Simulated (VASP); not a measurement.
Set up this calculation in VASP 6.6.1, as the native input.

* Task: single point
* Functional: PBEsol
* Potentials or basis: VASP PAW PBE potentials, release 64 (In_d, Pd_sv_GW)
* Cutoff: 630 eV
* k mesh: 16 × 16 × 16
* Occupations: gaussian, width 0.15 eV
* Spin: no spin polarisation
* Dipole correction: no
* Further INCAR settings: ALGO = Normal; EDIFF = 1e-06; NBANDS = 22

The structure of InPd lies in POSCAR:

```
InPd
1.0
    3.3620152416     -0.5172331141     -0.5172331141
   -0.5172331141      3.3620152416     -0.5172331141
   -0.5172331141     -0.5172331141      3.3620152416
In Pd
1 1
Direct
    0.0000000000      0.0000000000      0.0000000000
    0.5000000000      0.5000000000      0.5000000000
```

This cell differs from its parent crystal: ratio of the length along [111] to the lengths across it x 0.6, volume and fractional coordinates fixed.

One way to write it, as run:

INCAR

```
SYSTEM = InPd
  PREC = Accurate
  ENCUT = 630
  EDIFF = 1E-6
  ISMEAR = 0
  SIGMA = 0.15
  LREAL = .FALSE.
  LASPH = .TRUE.
  NELM = 120
  ALGO = Normal
  ISIF = 2
  LWAVE = .FALSE.
  LCHARG = .FALSE.
  GGA = PS
  NBANDS = 22
  GGA_COMPAT = .FALSE.
```

KPOINTS

```
Automatic mesh
0
G
  16 16 16
  0 0 0
```

Potentials or basis: VASP PAW PBE potentials, release 64 (In_d, Pd_sv_GW).

Run with:

```sh
$ cat potpaw_PBE.64/In_d/POTCAR potpaw_PBE.64/Pd_sv_GW/POTCAR > POTCAR
$ mpirun -np 1 vasp_std > vasp.out
```

Results of the run:

| Property | Result |
| --- | --- |
| Pressure | 91.8 GPa |
| Band gap on the k mesh | zero (an odd number of electrons rules out a gap without spin polarisation) |

Caveat: the cell stands under pressure; the PAW data sets were made with another functional, which shifts forces and pressure a little; spin-orbit coupling is left out, which moves the levels of the heavy elements.

Run time: 6.2 min on 1 thread of Intel(R) Xeon(R) Platinum 8375C CPU @ 2.90GHz (Ice Lake) (shared host), peak memory 0.6 GiB.
